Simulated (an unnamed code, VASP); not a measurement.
GaSb: VASP beside the unnamed code

```
Ga Sb
1.0
     0.00000    3.02342    3.02342
     3.02342    0.00000    3.02342
     3.02342    3.02342    0.00000
Ga Sb
1 1
Direct
  0.00000 0.00000 0.00000
  0.25000 0.25000 0.25000
```

Alike in both runs: functional LDA; k mesh 8 × 8 × 8; occupations gaussian, width 0.01 eV; no spin polarisation.

The unnamed code relaxed the structure, and its values are those at the end. VASP's run is a single point on that final structure, the one shown.

```csv
,VASP,unnamed code
version,VASP 6.6.1,unnamed code
potentials or method,"VASP PAW LDA potentials, release 64 (Ga_d, Sb), cutoff 520 eV","scalar-relativistic, plane waves, PAW"
valence electrons in the cell,18,28
```

```tsv
	VASP	unnamed code	unnamed code less VASP
gap on the k mesh at the Fermi level (eV)	0.13	0.08	-0.051
least direct gap on the mesh (eV)	0.13	0.08	-0.051
pressure (GPa)	0.2	0.0	-0.20
```

LDA's correlation is that of Perdew and Zunger in VASP and of Perdew and Wang (1992) in the unnamed code. VASP's potentials hold 18 valence electrons a cell and the unnamed code's 28, so a difference there can come from the potentials and not from the codes.

Spin-orbit coupling is off throughout.

Run times:

|  | VASP | unnamed code |
| --- | --- | --- |
| wall time | not given | 2.7 s |
| run on | 1 core | 4 threads |
| processor | Intel Xeon Platinum 8175M (Skylake/Cascade Lake) | Intel Xeon 6975P-C (Granite Rapids) |
| launch command | `mpirun -np 1 vasp_std > vasp.out` | `dft run input.yaml --threads 4 --pin off --max-ram 10240MiB --backend cpu --events-out ev --progress --plain --runs-dir out` |

Each run was timed once on a host shared with other jobs, which can slow it. The unnamed code's time covers its whole relaxation, of 3 steps. The unnamed code was a development build.
